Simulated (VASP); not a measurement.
Ti3C, 4 atoms in the cell. Symmetry: P4/mmm, No. 123, tetragonal system. Conventional cell: a = 3.445 Å, b = 3.445 Å, c = 4.724 Å, α = 90.00°, β = 90.00°, γ = 90.00°. Ti (site symmetry 4/mmm) has 2 C at 2.36 Å and 4 Ti at 2.44 Å within 3.1 Å. Within 3.1 Å of Ti (site symmetry 4/mmm) lie 6 Ti at 2.36 to 2.44 Å. Ti (site symmetry 4/mmm) has 2 Ti at 2.36 Å and 4 C at 2.44 Å within 3.1 Å. C (site symmetry 4/mmm) has 6 Ti at 2.36 to 2.44 Å within 3.1 Å. The cell was generated, and may not be a known phase.

| Quantity | Value |
| --- | --- |
| Program | VASP 6.6.1 |
| Task | single point |
| Functional | PBE |
| Potentials or basis | VASP PAW PBE potentials, release 64 (Ti_sv, C) |
| Cutoff | 600 eV |
| k mesh | 5 × 5 × 5 |
| Occupations | gaussian, width 0.2 eV |
| Spin | no spin polarisation |
| Dipole correction | no |
| Further INCAR settings | ALGO = Normal; EDIFF = 1e-06; NBANDS = 28 |

Potentials or basis: VASP PAW PBE potentials, release 64 (Ti_sv, C).

The run is started by

```console
$ cat potpaw_PBE.64/Ti_sv/POTCAR potpaw_PBE.64/C/POTCAR > POTCAR
$ mpirun -np 1 vasp_std > vasp.out
```

Hardware: 1 thread of Intel Xeon 8481C, on a shared host.

Q: How long does it take, and how much memory?

A: Run time: 38 s on 1 thread of Intel Xeon 8481C, with other jobs on the host, peak memory 0.18 GiB. Counts: scf iterations 17, k points 18.
